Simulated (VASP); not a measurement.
A run of VASP 6.6.1 is set up as follows.

Contents of POSCAR:

```
GaN
1.0
    3.1835515488      0.0000000000      0.0000000000
   -1.5917757744      2.7570365155      0.0000000000
    0.0000000000      0.0000000000     21.4000000000
Ga N
1 1
Direct
    0.3333333333      0.6666666667      0.6471060459
    0.0000000000      0.0000000000      0.6481178671
```

The input INCAR.step1:

```
PREC = Accurate
ENCUT = 520
EDIFF = 1E-5
ISMEAR = 0
SIGMA = 0.04
LREAL = False
LASPH = True
NELM = 120
ALGO = Normal
ISIF = 2
LWAVE = True
LDIPOL = True
IDIPOL = 3
DIPOL = 0.5 0.5 0.648
GGA = PE
NBANDS = 16
GGA_COMPAT = False
NELMDL = -8
```

INCAR.step2

```
PREC = Accurate
ENCUT = 520
EDIFF = 1E-6
ISMEAR = 0
SIGMA = 0.04
LREAL = False
LASPH = True
NELM = 120
ALGO = Normal
ISIF = 2
LWAVE = False
LCHARG = True
LDIPOL = True
IDIPOL = 3
DIPOL = 0.5 0.5 0.648
GGA = PE
LHFCALC = True
HFSCREEN = 0.2079
PRECFOCK = Normal
LELF = True
LVHAR = True
LVACPOTAV = True
ISTART = 1
NBANDS = 16
GGA_COMPAT = False
```

File KPOINTS:

```
regular mesh
0
Gamma
  6 6 1
```

Potentials or basis: VASP PAW PBE potentials, release 64 (Ga_d, N).

Command:

```console
$ cat potpaw_PBE.64/Ga_d/POTCAR potpaw_PBE.64/N/POTCAR > POTCAR
$ cp INCAR.step1 INCAR
$ mpirun -np 1 vasp_std > vasp.out
$ cp INCAR.step2 INCAR
$ mpirun -np 1 vasp_std > vasp.out
```

(1) What does it give for the band gap on the k mesh?

(2) What does it give for the largest force?

Results:

(1) 3.56 eV (least direct gap 3.77 eV).

(2) 0.105 eV/Å.

Caveat: the PAW data sets were made with another functional, which shifts forces and pressure a little.

Cost: the HSE06 single point behind this (2 atoms in its input) took 56 min of wall time on one MPI rank of virtual AMD Turin. The host was shared with other jobs.
